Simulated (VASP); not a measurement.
Input of a VASP 6.6.1 run:

The input INCAR:

```
SYSTEM = MoS2
ALGO     = Normal         ! electronic algorithm
EDIFF    = 1E-6           ! SCF threshold, eV
ENCUT    = 500            ! plane-wave cutoff, eV
GGA      = PE             ! functional
GGA_COMPAT= .FALSE.      
ISIF     = 2              ! what is computed and relaxed
ISMEAR   = 0              ! smearing method
LASPH    = .TRUE.         ! aspherical terms in the spheres
LCHARG   = .FALSE.        ! write CHGCAR
LREAL    = .FALSE.        ! projectors in reciprocal space
LWAVE    = .FALSE.        ! write WAVECAR
NBANDS   = 49             ! bands
NELM     = 120            ! most SCF steps
PREC     = Accurate       ! precision mode
SIGMA    = 0.011          ! smearing width, eV
```

The input KPOINTS:

```
k-points
0
G
  10 10 1
  0 0 0
```

The input POSCAR:

```
MoS2
1.0
    3.1840155185      0.0000000000      0.0000000000
   -1.5920077592      2.7574383250      0.0000000000
    0.0000000000      0.0000000000     28.3873198000
Mo S
3 6
Direct
    0.3333333333      0.6666666667      0.2281647700
    0.3333333333      0.6666666667      0.7718352300
    0.6666666667      0.3333333333      0.0000000000
    0.6666666667      0.3333333333      0.1734930900
    0.6666666667      0.3333333333      0.7171875100
    0.3333333333      0.6666666667      0.9453341200
    0.6666666667      0.3333333333      0.2828124900
    0.6666666667      0.3333333333      0.8265069100
    0.3333333333      0.6666666667      0.0546658800
```

Potentials or basis: VASP PAW PBE potentials, release 64 (Mo_sv, S).

Command:

```sh
$ cat potpaw_PBE.64/Mo_sv/POTCAR potpaw_PBE.64/S/POTCAR > POTCAR
$ mpirun -np 1 vasp_std > vasp.out
```

(1) Estimate the band gap on the k mesh.

(2) What does it give for the largest force?

Results:

(1) 1.32 eV (least direct gap 1.88 eV).

(2) 0.204 eV/Å.

Caveat: there is no dipole correction, which matters where the two faces differ.

The PBE single point behind this (9 atoms in its input) needed 7.2 min on one MPI rank of Intel Xeon 8259CL. The host was shared, so the time is rough.
